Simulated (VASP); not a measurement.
Wanted: the native input for a VASP 6.6.1 run.

| Quantity | Value |
| --- | --- |
| Task | single point |
| Functional | PBE |
| Potentials or basis | VASP PAW PBE potentials, release 64 (Hf_pv, Sn_d, O) |
| Cutoff | 600 eV |
| k mesh | 8 × 8 × 8 |
| Occupations | gaussian, width 0.02 eV |
| Spin | no spin polarisation |
| Dipole correction | no |
| Further INCAR settings | ALGO = Normal; EDIFF = 1e-06; NBANDS = 62 |

The structure of HfSn3O8 lies in POSCAR:

```
HfSn3O8
1.0
   -2.5676337270      2.5676337270      5.1348067916
    2.5676337270     -2.5676337270      5.1348067916
    2.5676337270      2.5676337270     -5.1348067916
Hf Sn O
1 3 8
Direct
    0.0000000000      0.0000000000      0.0000000000
    0.7500000000      0.2500000000      0.5000000000
    0.5000000000      0.5000000000      0.0000000000
    0.2500000000      0.7500000000      0.5000000000
    0.3739243765      0.3739243765      0.4985307777
    0.1246064012      0.6260756235      0.0000000000
    0.8753935988      0.8753935988      0.5014692223
    0.6260756235      0.1246064012      0.0000000000
    0.6260756235      0.6260756235      0.5014692223
    0.3739243765      0.8753935988      0.0000000000
    0.1246064012      0.1246064012      0.4985307777
    0.8753935988      0.3739243765      0.0000000000
```

One way to write it, as run:

INCAR

```
ALGO = Normal
EDIFF = 1E-6
ENCUT = 600
GGA = PE
GGA_COMPAT = F
ISIF = 2
ISMEAR = 0
LASPH = T
LCHARG = F
LREAL = F
LWAVE = F
NBANDS = 62
NELM = 120
PREC = Accurate
SIGMA = 0.02
```

KPOINTS

```
k-points
0
Gamma
  8 8 8
```

Potentials or basis: VASP PAW PBE potentials, release 64 (Hf_pv, Sn_d, O).

Run with:

```sh
$ cat potpaw_PBE.64/Hf_pv/POTCAR potpaw_PBE.64/Sn_d/POTCAR potpaw_PBE.64/O/POTCAR > POTCAR
$ mpirun -np 1 vasp_std > vasp.out
```

It gave:

```
Pressure               : -0.7 GPa
Largest force          : 0.123 eV/Å
Band gap on the k mesh : 0.74 eV
```

Caveat: semilocal functionals underestimate gaps, and a narrow one can read as zero; spin-orbit coupling is left out, which moves the levels of the heavy elements.

Wall time 33 min on 1 thread of Intel Xeon 8259CL, with other jobs on the host, peak memory 0.67 GiB.
